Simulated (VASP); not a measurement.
# TmSb2Cl2 (P4/mmm) in VASP: notebook, part 2 of 2

VASP 6.6.1. The steps go on from the part before.

### 3 Single point, PBE

This run uses another cell than the first one, of 28.65 Å³/atom.

Contents of INCAR:

```
PREC = Accurate ; ENCUT = 500
EDIFF = 1E-6 ; ISMEAR = 0
SIGMA = 0.1 ; LREAL = False
LASPH = True ; NELM = 200
ALGO = Normal ; ISIF = 2
LWAVE = False ; LCHARG = False
GGA = PE ; NBANDS = 24
GGA_COMPAT = False ; LMAXMIX = 6
```

Contents of KPOINTS:

```
regular mesh
0
Gamma
  8 8 8
```

Contents of POSCAR:

```
TmSb2Cl2
1.0
    4.9828054260      0.0000000000      0.0000000000
    0.0000000000      4.9828054260      0.0000000000
    0.0000000000      0.0000000000      5.7698296070
Tm Sb Cl
1 2 2
Direct
    0.0000000000      0.0000000000      0.0000000000
    0.0000000000      0.5000000000      0.5000000000
    0.5000000000      0.0000000000      0.5000000000
    0.5000000000      0.5000000000      0.2388501856
    0.5000000000      0.5000000000      0.7611498144
```

Potentials or basis: VASP PAW PBE potentials, release 64 (Tm_3, Sb, Cl), 4f in core.

Command:

```
cat potpaw_PBE.64/Tm_3/POTCAR potpaw_PBE.64/Sb/POTCAR potpaw_PBE.64/Cl/POTCAR > POTCAR
mpirun -np 1 vasp_std > vasp.out
```

OUTCAR:

```text
PREC = Accurate
   ENCUT = 500
   EDIFF = 1E-6
   ISMEAR = 0
   LREAL = False
   LASPH = True
   NELM = 200
   ISIF = 2
   GGA = PE

 ion  position               nearest neighbor table
   1  0.000  0.000  0.000-
   2  0.000  0.500  0.500-   4 2.91   5 2.91   4 2.91   5 2.91   3 3.52   3 3.52   3 3.52   3 3.52

   3  0.500  0.000  0.500-   4 2.91   5 2.91   4 2.91   5 2.91   2 3.52   2 3.52   2 3.52   2 3.52

   4  0.500  0.500  0.239-   2 2.91   3 2.91   3 2.91   2 2.91
   5  0.500  0.500  0.761-   2 2.91   3 2.91   3 2.91   2 2.91

  LATTYP: Found a simple tetragonal cell.
 ALAT       =     4.9828054260
 C/A-ratio  =     1.1579480059

  Lattice vectors:

 A1 = (   4.9828054260,   0.0000000000,   0.0000000000)
 A2 = (   0.0000000000,   4.9828054260,   0.0000000000)
 A3 = (   0.0000000000,   0.0000000000,   5.7698296070)

Analysis of symmetry for initial positions (statically):
=====================================================================
 Subroutine PRICEL returns:
 Original cell was already a primitive cell.

 Routine SETGRP: Setting up the symmetry group for a
 simple tetragonal supercell.

 Subroutine GETGRP returns: Found 16 space group operations
 (whereof 16 operations were pure point group operations)
 out of a pool of 16 trial point group operations.

The static configuration has the point symmetry D_4h.

Analysis of symmetry for dynamics (positions and initial velocities):
=====================================================================
 Subroutine PRICEL returns:
 Original cell was already a primitive cell.

 Routine SETGRP: Setting up the symmetry group for a
 simple tetragonal supercell.

 Subroutine GETGRP returns: Found 16 space group operations
 (whereof 16 operations were pure point group operations)
 out of a pool of 16 trial point group operations.

The dynamic configuration has the point symmetry D_4h.

 Subroutine INISYM returns: Found 16 space group operations
 (whereof 16 operations are pure point group operations),
 and found     1 'primitive' translations

----------------------------------------------------------------------------------------

                                     Primitive cell

  volume of cell :     143.2553

  direct lattice vectors                    reciprocal lattice vectors
     4.982805426  0.000000000  0.000000000     0.200690156  0.000000000  0.000000000
     0.000000000  4.982805426  0.000000000     0.000000000  0.200690156  0.000000000
     0.000000000  0.000000000  5.769829607     0.000000000  0.000000000  0.173315343

  length of vectors
     4.982805426  4.982805426  5.769829607     0.200690156  0.200690156  0.173315343

  position of ions in fractional coordinates (direct lattice)
     0.000000000  0.000000000  0.000000000
     0.000000000  0.500000000  0.500000000
     0.500000000  0.000000000  0.500000000
     0.500000000  0.500000000  0.238850186
     0.500000000  0.500000000  0.761149814

  ion indices of the primitive-cell ions
   primitive index   ion index
[... 25 lines left out ...]
     0.000000000  0.000000000  0.000000000

 Subroutine IBZKPT returns following result:
 ===========================================

 Found     75 irreducible k-points:

 Following reciprocal coordinates:
            Coordinates               Weight
  0.000000  0.000000  0.000000      1.000000
  0.125000  0.000000  0.000000      4.000000
  0.250000  0.000000  0.000000      4.000000
  0.375000  0.000000  0.000000      4.000000
  0.500000  0.000000  0.000000      2.000000
  0.125000  0.125000  0.000000      4.000000
[... 16 lines left out ...]
  0.375000  0.125000  0.125000     16.000000
  0.500000  0.125000  0.125000      8.000000
 [... further k-points ...]
   k-points           NKPTS =     75   k-points in BZ     NKDIM =     75   number of bands    NBANDS=     24
   number of dos      NEDOS =    301   number of ions     NIONS =      5
   total plane-waves  NPLWV =  54432
   dimension x,y,z NGX =    36 NGY =   36 NGZ =   42
   dimension x,y,z NGXF=    72 NGYF=   72 NGZF=   84
   ions per type =               1   2   2
   NGX,Y,Z   is equivalent  to a cutoff of  12.01, 12.01, 12.10 a.u.
   NGXF,Y,Z  is equivalent  to a cutoff of  24.02, 24.02, 24.20 a.u.
 SYSTEM =  unknown system
   PREC   = accura    normal or accurate (medium, high low for compatibility)
   ISTART =      0    job   : 0-new  1-cont  2-samecut
   ICHARG =      2    charge: 1-file 2-atom 10-const
   ISPIN  =      1    spin polarized calculation?
   LNONCOLLINEAR =      F non collinear calculations
   LSORBIT =      F    spin-orbit coupling
   LASPH  =      T    aspherical Exc in radial PAW
   ENCUT  =  500.0 eV  36.75 Ry    6.06 a.u.   9.08  9.08 10.52*2*pi/ulx,y,z
   NELM   =    200;   NELMIN=  2; NELMDL= -5     # of ELM steps
   EDIFF  = 0.1E-05   stopping-criterion for ELM
   LREAL  =      F    real-space projection
   EDIFFG = 0.1E-04   stopping-criterion for IOM
   NSW    =      0    number of steps for IOM
   IBRION =     -1    ionic relax: 0-MD 1-quasi-New 2-CG
   NFREE  =      0    steps in history (QN), initial steepest desc. (CG)
   ISIF   =      2    stress and relaxation
   ISYM   =      2    0-nonsym 1-usesym 2-fastsym
   POTIM  = 0.5000    time-step for ionic-motion
   TEBEG  =    0.0;   TEEND  =   0.0 temperature during run
   PSTRESS=    0.0 pullay stress
   NELECT =      33.0000    total number of electrons
   NUPDOWN=      -1.0000    fix difference up-down
   EMIN   =  10.00;   EMAX   =-10.00  energy-range for DOS
   EFERMI =   0.00;   METHOD = LEGACY
   ISMEAR =     0;   SIGMA  =   0.10  broadening in eV -4-tet -1-fermi 0-gaus
   EFERMI_NEDOS =   21; number of points for ismear=-14 and -15
   IALGO  =     38    algorithm
   IMIX   =      4    mixing-type and parameters
     AMIX     =   0.40;   BMIX     =  1.00
     AMIX_MAG =   1.60;   BMIX_MAG =  1.00
  volume/ion in A,a.u.               =      28.65       193.35
  Fermi-wavevector in a.u.,A,eV,Ry     =   1.003558  1.896450 13.702821  1.007129
  Thomas-Fermi vector in A             =   2.136118
   LORBIT       =      0    0 simple, 1 ext, 2 COOP (PROOUT), +10 PAW based schemes
   GGA     = PE    functional components
   LHFCALC =     F    Hartree Fock is set to
   AEXX    =    0.0000 exact exchange contribution
   IVDW    =     0    specifies the selected vdW correction
   LEPSILON=     F    determine dielectric tensor
   LRPA    =     F    only Hartree local field effects (RPA)
 non-spin polarized calculation
 Gauss-broadening in eV      SIGMA  =   0.10
  energy-cutoff  :      500.00
  volume of cell :      143.26
 maximum number of plane-waves:      3677
   NGX = 19   NGY = 19   NGZ = 21

 number of electron      33.0000000 magnetization

 Free energy of the ion-electron system (eV)
  ---------------------------------------------------
  ext. energy  EPLUGINS =         0.00000000
  ---------------------------------------------------
  free energy    TOTEN  =       -15.72639598 eV

  energy without entropy =      -15.71585951  energy(sigma->0) =      -15.72112775

 E-fermi :   5.1275     XC(G=0):  -9.2815

 val. band max:        5.1032454943   @ k =   0.3750   0.3750   0.1250
 cond. band min:       5.1330602102   @ k =   0.5000   0.0000   0.0000
 fundamental gap:      0.0298147159
 Fermi energy:         5.1274759139

 k-point     1 :       0.0000    0.0000    0.0000
  band No.  band energies     occupation
      1     -22.5468      2.00000
      2     -22.5468      2.00000
      3     -22.4637      2.00000
      4     -11.8532      2.00000
      5     -10.5491      2.00000
      6      -4.8927      2.00000
[... 637 lines left out ...]
     23       7.1005      0.00000
     24       7.6991      0.00000

 [... further k-points ...]

------------------------ aborting loop because EDIFF is reached ----------------------------------------

  FORCE on cell =-STRESS in cart. coord.  units (eV):
  Direction    XX          YY          ZZ          XY          YZ          ZX
  --------------------------------------------------------------------------------------
  -------------------------------------------------------------------------------------
  Total       -0.1130476     -0.1130476     -0.0604289      0.0000000      0.0000000      0.0000000
  in kB       -1.2643320     -1.2643320     -0.6758406      0.0000000      0.0000000      0.0000000
  external PRESSURE =      -1.0681682 kB  Pullay stress =       0.0000000 kB

 VOLUME and BASIS-vectors are now :
 -----------------------------------------------------------------------------
  energy-cutoff  :      500.00
  volume of cell :      143.26
      direct lattice vectors                 reciprocal lattice vectors
     4.982805426  0.000000000  0.000000000     0.200690156  0.000000000  0.000000000
     0.000000000  4.982805426  0.000000000     0.000000000  0.200690156  0.000000000
     0.000000000  0.000000000  5.769829607     0.000000000  0.000000000  0.173315343

 POSITION                                       TOTAL-FORCE (eV/Angst)
 -----------------------------------------------------------------------------------
      0.00000      0.00000      0.00000         0.000000      0.000000     -0.000000
      0.00000      2.49140      2.88491         0.000000      0.000000     -0.000000
      2.49140      0.00000      2.88491         0.000000      0.000000     -0.000000
      2.49140      2.49140      1.37812         0.000000      0.000000      0.022812
      2.49140      2.49140      4.39170         0.000000     -0.000000     -0.022812
 -----------------------------------------------------------------------------------
    total drift:                                0.000000      0.000000      0.000000

  FREE ENERGIE OF THE ION-ELECTRON SYSTEM (eV)
  ---------------------------------------------------
  free  energy   TOTEN  =       -15.7263959824 eV

  energy  without entropy=      -15.7158595117  energy(sigma->0) =      -15.72112775
```

OSZICAR:

```text
N       E                     dE             d eps       ncg     rms          rms(c)
DAV:   1     0.246640862667E+03    0.24664E+03   -0.12084E+04  3640   0.113E+03
DAV:   2     0.195563124099E+02   -0.22708E+03   -0.21408E+03  4712   0.311E+02
DAV:   3    -0.145940587398E+02   -0.34150E+02   -0.32336E+02  5064   0.884E+01
DAV:   4    -0.165518576598E+02   -0.19578E+01   -0.19307E+01  5072   0.255E+01
DAV:   5    -0.166249356566E+02   -0.73078E-01   -0.72923E-01  4896   0.446E+00    0.142E+01
DAV:   6    -0.157816191417E+02    0.84332E+00   -0.16726E+00  5584   0.582E+00    0.832E+00
DAV:   7    -0.157339939672E+02    0.47625E-01   -0.41741E-01  5416   0.304E+00    0.245E+00
DAV:   8    -0.157276062047E+02    0.63878E-02   -0.71331E-02  5296   0.131E+00    0.553E-01
DAV:   9    -0.157266177278E+02    0.98848E-03   -0.14969E-02  5584   0.617E-01    0.134E-01
DAV:  10    -0.157263631116E+02    0.25462E-03   -0.10954E-03  5336   0.174E-01    0.860E-02
DAV:  11    -0.157263914816E+02   -0.28370E-04   -0.28429E-04  5936   0.854E-02    0.254E-02
DAV:  12    -0.157263958251E+02   -0.43435E-05   -0.16203E-05  5152   0.193E-02    0.935E-03
DAV:  13    -0.157263959824E+02   -0.15729E-06   -0.22934E-06  3760   0.797E-03
   1 F= -.15726396E+02 E0= -.15721128E+02  d E =-.105365E-01
```

stdout:

```text
POSCAR found type information on POSCAR TmSbCl
 POSCAR found :  3 types and       5 ions
 scaLAPACK will be used
 LDA part: xc-table for (Slater+PW92), standard interpolation
 POSCAR, INCAR and KPOINTS ok, starting setup
 FFT: planning ... GRIDC
 FFT: planning ... GRID_SOFT
 FFT: planning ... GRID
 WAVECAR not read
 entering main loop
```

Wall time 2.6 min (1 thread of Intel Xeon Platinum 8488C (Sapphire Rapids), shared host); peak memory 0.39 GiB.

Results:

| Quantity | Value |
| --- | --- |
| Free energy | -15.7264 eV |
| Pressure | -0.1 GPa |
| Largest force | 0.023 eV/Å |
| Band gap on the k mesh | zero (an odd number of electrons rules out a gap without spin polarisation) |

Forces on the atoms (eV/Å):
```
Tm   0.000  0.000  0.000
Sb   0.000  0.000  0.000
Sb   0.000  0.000  0.000
Cl   0.000  0.000  0.023
Cl   0.000  0.000 -0.023
```

Levels at points of the mesh, in eV from the Fermi level:
```csv
k point,band 13,band 14,band 15,band 16,band 17,band 18,band 19,band 20,band 21,band 22
"(0.00, 0.00, 0.00)",-2.28,-1.23,-0.85,-0.85,-0.35,-0.27,0.56,1.00,1.32,1.36
"(0.50, 0.00, 0.00)",-1.97,-1.85,-1.34,-1.34,0.01,0.70,0.77,0.81,0.99,1.88
"(0.50, 0.50, 0.00)",-3.59,-1.66,-0.38,0.28,0.28,1.22,1.52,1.91,2.04,2.45
"(0.00, 0.00, 0.50)",-3.67,-3.37,-1.63,-0.87,-0.87,1.19,1.42,1.69,1.69,2.54
"(0.50, 0.00, 0.50)",-2.97,-1.70,-1.62,-1.15,-0.59,0.86,0.89,1.46,1.70,1.82
"(0.50, 0.50, 0.50)",-2.92,-2.92,-0.80,0.71,0.71,0.73,1.31,1.48,1.48,1.74
```

Caveat: spin-orbit coupling is left out, which moves the levels of the heavy elements; the 4f electrons are frozen in the core, so they carry no moment and show no levels; an odd number of electrons without spin polarisation forces a metal; a magnetic or distorted state may lie lower; the run has no spin polarisation. With open d or f shells a metallic result of PBE can be an artefact of self-interaction; +U or a hybrid may open a gap.

### 4 Relaxation of cell and atoms, PBE

This run uses another cell than the first one, of 28.68 Å³/atom.

Contents of INCAR:

```
ALGO = Normal ; EDIFF = 1E-7
EDIFFG = -0.01 ; ENCUT = 500
GGA = PE ; GGA_COMPAT = F
IBRION = 2 ; ISIF = 3
ISMEAR = 0 ; LASPH = T
LCHARG = F ; LMAXMIX = 6
LREAL = F ; LWAVE = F
NELM = 200 ; NELMIN = 4
NSW = 100 ; PREC = Accurate
SIGMA = 0.1
```

Contents of KPOINTS:

```
k-points
0
Gamma
  8 8 6
```

Contents of POSCAR:

```
TmSb2Cl2
1.0
    4.9483664998      0.0000000000      0.0000000000
    0.0000000000      4.9483664998      0.0000000000
    0.0000000000      0.0000000000      5.8557662480
Tm Sb Cl
1 2 2
Direct
    0.0000000000      0.0000000000      0.0000000000
    0.0000000000      0.5000000000      0.5000000000
    0.5000000000      0.0000000000      0.5000000000
    0.5000000000      0.5000000000      0.2361941618
    0.5000000000      0.5000000000      0.7638058382
```

Command:

```
cat potpaw_PBE.64/Tm_3/POTCAR potpaw_PBE.64/Sb/POTCAR potpaw_PBE.64/Cl/POTCAR > POTCAR
mpirun -np 1 vasp_std > vasp.out
```

Wall time 8.1 min (1 thread of Intel Xeon Platinum 8488C (Sapphire Rapids), shared host); peak memory 0.38 GiB.

Results (log left out):

```yaml
Free_energy: -15.7300 eV
Relaxed_volume: 28.56 Å³/atom
Relaxed_cell: a = 4.977 Å, b = 4.977 Å, c = 5.765 Å, α = 90.00°, β = 90.00°, γ = 90.00°
Space_group_after_relaxing_to_0.1_Å: P4/mmm (No. 123)
Energy_gained_by_relaxing: 1.5 meV/atom
Ionic_steps: 7
Pressure_after_relaxing: 0.0 GPa
Band_gap_on_the_k_mesh: zero (an odd number of electrons rules out a gap without spin polarisation)
```

The path:
| step | energy change (eV) | largest force (eV/Å) | pressure (GPa) | volume (Å³) |
| --- | --- | --- | --- | --- |
| 1 | 0.0000 | 0.0909 | -0.27 | 143.39 |
| 2 | -0.0043 | 0.0670 | 0.05 | 142.40 |
| 3 | -0.0053 | 0.0467 | 0.28 | 141.68 |
| 4 | -0.0074 | 0.0388 | 0.10 | 142.38 |
| 5 | -0.0076 | 0.0321 | 0.01 | 142.75 |
| 6 | -0.0076 | 0.0325 | 0.01 | 142.73 |
| 7 | -0.0077 | 0.0019 | 0.00 | 142.82 |

Final structure:
```
CELL_PARAMETERS angstrom
4.97750 0.00000 0.00000
0.00000 4.97750 0.00000
0.00000 0.00000 5.76453
ATOMIC_POSITIONS crystal
Tm 0.00000 0.00000 0.00000
Sb 0.00000 0.50000 0.50000
Sb 0.50000 0.00000 0.50000
Cl 0.50000 0.50000 0.23907
Cl 0.50000 0.50000 0.76093
```

Levels at points of the mesh, in eV from the Fermi level:
| k point | band 13 | band 14 | band 15 | band 16 | band 17 | band 18 | band 19 | band 20 |
| --- | --- | --- | --- | --- | --- | --- | --- | --- |
| (0.00, 0.00, 0.00) | -2.30 | -1.24 | -0.86 | -0.86 | -0.36 | -0.28 | 0.55 | 1.00 |
| (0.50, 0.00, 0.00) | -1.99 | -1.86 | -1.36 | -1.36 | -0.01 | 0.69 | 0.76 | 0.80 |
| (0.50, 0.50, 0.00) | -3.60 | -1.68 | -0.39 | 0.27 | 0.27 | 1.22 | 1.51 | 1.90 |
| (0.00, 0.00, 0.50) | -3.71 | -3.38 | -1.65 | -0.88 | -0.88 | 1.19 | 1.42 | 1.69 |
| (0.50, 0.00, 0.50) | -2.99 | -1.72 | -1.64 | -1.16 | -0.60 | 0.86 | 0.88 | 1.45 |
| (0.50, 0.50, 0.50) | -2.93 | -2.93 | -0.81 | 0.70 | 0.70 | 0.72 | 1.31 | 1.47 |

Caveat: spin-orbit coupling is left out, which moves the levels of the heavy elements; the 4f electrons are frozen in the core, so they carry no moment and show no levels; an odd number of electrons without spin polarisation forces a metal; a magnetic or distorted state may lie lower; the run has no spin polarisation.

### 5 Summary

| task | cell | k mesh | gap on the mesh (eV) | pressure (GPa) | relaxed volume (Å³/atom) |
| --- | --- | --- | --- | --- | --- |
| relaxation of cell and atoms | relaxed from a = 4.854, b = 4.854, c = 6.584 Å, 5 atoms, atomic positions A | 4 × 4 × 4 | none | 0.0 | 28.57 |
| single point | a = 4.983, b = 4.983, c = 5.770 Å, 5 atoms, atomic positions B | 8 × 8 × 8 | none | -0.1 | - |
| relaxation of cell and atoms | relaxed from a = 4.948, b = 4.948, c = 5.856 Å, 5 atoms, atomic positions C | 8 × 8 × 6 | none | 0.0 | 28.56 |

Alike in all rows: level PBE; potentials or basis VASP PAW PBE potentials, release 64 (Tm_3, Sb, Cl), 4f in core; no spin polarisation; cutoff (eV) 500; smearing gaussian 0.1 eV.

Caveats: spin-orbit coupling is left out, which moves the levels of the heavy elements; the 4f electrons are frozen in the core, so they carry no moment and show no levels; an odd number of electrons without spin polarisation forces a metal; a magnetic or distorted state may lie lower; the run has no spin polarisation.

Absolute energies hang on the potentials; compare differences alone.

The gap in the log of VASP goes by the Fermi energy; the results here count the filled bands.